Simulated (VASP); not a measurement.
**Co: single point with r2SCAN**

The system is Co.

```
Co
1.0
     2.43717    0.00000    0.00000
    -1.21859    2.11065    0.00000
     0.00000    0.00000    7.97892
Co
4
Direct
  0.66667 0.33333 0.75000
  0.00000 0.00000 0.50000
  0.33333 0.66667 0.25000
  0.00000 0.00000 0.00000
```

```json
{"Program": "VASP 6.6.1", "Task": "single point", "Functional": "r2SCAN", "Potentials or basis": "VASP PAW PBE potentials, release 64 (Co)", "Cutoff": "520 eV", "k mesh": "12 × 12 × 4", "Occupations": "fermi-dirac, width 0.05 eV", "Spin": "collinear spin, ferromagnetic start", "Starting moments": "[2.0, 2.0, 2.0, 2.0] μB"}
```

```yaml
Pressure: 10.1 GPa
Net_moment: 7.02 μB per cell
Site_moments: Co +1.81, +1.79 (each value once) μB
Valence_electrons_inside_the_program's_atomic_spheres: Co 8.41, 8.42 (each value once)
```

Stress tensor (GPa, compression positive):
```
10.48  0.00  0.00
 0.00 10.48  0.00
 0.00  0.00  9.20
```

Levels at points of the mesh, in eV from the Fermi level:
Spin up:
| k point | band 19 | band 20 | band 21 | band 22 | band 23 | band 24 | band 25 | band 26 |
| --- | --- | --- | --- | --- | --- | --- | --- | --- |
| (0.00, 0.00, 0.00) | -2.38 | -1.98 | -1.98 | -1.56 | -1.56 | -0.55 | 6.40 | 15.49 |
| (0.50, 0.00, 0.00) | -1.22 | -1.22 | 0.02 | 1.23 | 2.28 | 3.03 | 7.26 | 7.27 |
| (0.00, 0.00, 0.50) | -2.47 | -2.47 | -1.74 | -1.74 | -1.74 | -1.74 | 9.61 | 9.61 |
| (0.50, 0.00, 0.50) | -1.27 | -1.27 | 0.94 | 0.94 | 2.71 | 2.71 | 7.65 | 7.65 |
Spin down:
```
           k point  band 11  band 12  band 13  band 14  band 15  band 16  band 17  band 18
(0.00, 0.00, 0.00)    -1.17    -1.03    -0.94    -0.94    -0.91    -0.91     0.38     0.38
(0.50, 0.00, 0.00)    -0.93    -0.05     0.02     0.12     1.15     1.40     1.42     1.45
(0.00, 0.00, 0.50)    -1.12    -1.12    -1.05    -1.05    -1.05    -1.05     0.54     0.54
(0.50, 0.00, 0.50)    -0.83    -0.83    -0.44    -0.44     1.03     1.03     1.47     1.47
```

Run time: 17 min on 1 thread of Oxide Virtual Turin-like Processor (shared host), peak memory 0.2 GiB.

Caveat: the cell stands under pressure; the PAW data sets were made with another functional, which shifts forces and pressure a little.
